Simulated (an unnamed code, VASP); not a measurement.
## Two plane-wave programs on Pt

```
Pt
1.0
     2.80717    0.00000    0.00000
     0.00000    6.87612    0.00000
     0.00000    0.00000   15.07258
Pt
16
Direct
  0.00000 0.98696 0.01957
  0.50000 0.64289 0.06731
  0.00000 0.32993 0.13149
  0.50000 0.99965 0.18755
  0.00000 0.66688 0.24623
  0.50000 0.33312 0.30753
  0.00000 0.00035 0.36621
  0.50000 0.67007 0.42227
  0.00000 0.35711 0.48645
  0.50000 0.01304 0.53420
  0.50000 0.61910 0.61317
  0.00000 0.00273 0.69377
  0.50000 0.34220 0.74889
  0.00000 0.65780 0.80488
  0.50000 0.99727 0.86000
  0.00000 0.38090 0.94060
```

Alike in both runs: functional PBE; k mesh 8 × 4 × 3; occupations methfessel-paxton of order 1, width 0.1 eV; no spin polarisation.

The unnamed code relaxed the structure, and its values are those at the end. VASP's run is a single point on that final structure, the one shown.

|  | VASP | unnamed code |
| --- | --- | --- |
| version | VASP 6.6.1 | unnamed code |
| potentials or method | VASP PAW PBE potentials, release 64 (Pt), cutoff 400 eV | scalar-relativistic, plane waves, PAW |
| valence electrons in the cell | 160 | 288 |

|  | VASP | unnamed code | unnamed code less VASP |
| --- | --- | --- | --- |
| gap on the k mesh at the Fermi level (eV) | none | none | - |
| rms of the force components (eV/Å) | 0.025 | 0.025 | +0.0002 |

A gap of «none» marks a metal or a gap that the smearing closes. The functional is the same, so the differences come from potentials, cutoffs and numerics. VASP's potentials hold 160 valence electrons a cell and the unnamed code's 288, so a difference there can come from the potentials and not from the codes.

Spin-orbit coupling is off throughout.

Time and hardware:

- unnamed code: 155 s of wall time on 4 threads of an Intel Xeon Platinum 8259CL (Skylake/Cascade Lake), started by `dft run input.yaml --threads 4 --pin off --max-ram 10240MiB --backend cpu --events-out ev --progress --plain --runs-dir out`.

Each run was timed once on a shared host, so it is rough. The unnamed code's time covers its whole relaxation, of 7 steps. The unnamed code was a development build.
